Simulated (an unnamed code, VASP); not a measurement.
## Two plane-wave programs on Sb

```xyz
4
Lattice="3.3397 0.0486 -0.0637 -1.6277 2.9549 0.0631 -0.2118 0.1198 11.1506" Properties=species:S:1:pos:R:3 pbc="T T T"
Sb   -0.1064    2.2130    4.1782
Sb   -0.1898    2.0980    9.9862
Sb    1.7007    0.8307    1.2753
Sb    1.5959    1.1049    6.8602
```

Change from the starting cell: cell x2, atoms moved at random (sigma 0.1 Å) and cell strained at random (1.5 %), then relaxed without symmetry.

Alike in both runs: task relaxation of cell and atoms; functional PBE; k mesh 6 × 6 × 2; occupations gaussian, width 0.2 eV; no spin polarisation.

|  | VASP | unnamed code |
| --- | --- | --- |
| version | VASP 6.6.1 | unnamed code |
| potentials or method | VASP PAW PBE potentials, release 64 (Sb) | scalar-relativistic, plane waves, PAW |
| plane-wave cutoff (eV) | 500 | 420 |
| valence electrons in the cell | 20 | 60 |

VASP gave:

- gap on the k mesh at the Fermi level, each at its own relaxed structure (eV): none
- relaxed volume (Å³/atom): 28.76
- relaxed length of the cell vector where the two differ most in proportion (Å): 3.290

Task: What did the unnamed code give for the same quantities?

Result: gap on the k mesh at the Fermi level, each at its own relaxed structure (eV): none; relaxed volume (Å³/atom): 28.79; relaxed length of the cell vector where the two differ most in proportion (Å): 3.279.

A gap of «none» marks a metal or a gap that the smearing closes. VASP's potentials hold 20 valence electrons a cell and the unnamed code's 60, so a difference there can come from the potentials and not from the codes.

Spin-orbit coupling is off throughout. Noted on VASP's run: too few bands were computed for a metal, which touches its energy and stress.

Time and hardware:

- unnamed code: 5.1 min of wall time on 1 thread of an Intel Xeon at 2.5 GHz (Skylake/Cascade Lake), started by `dft run input.yaml --threads 1 --pin off --max-ram 2560MiB --backend cpu --events-out ev --progress --plain --runs-dir out`.

Each run was timed once on a shared host, so it is rough. The unnamed code's time covers its whole relaxation, of 14 steps. The unnamed code was a development build.
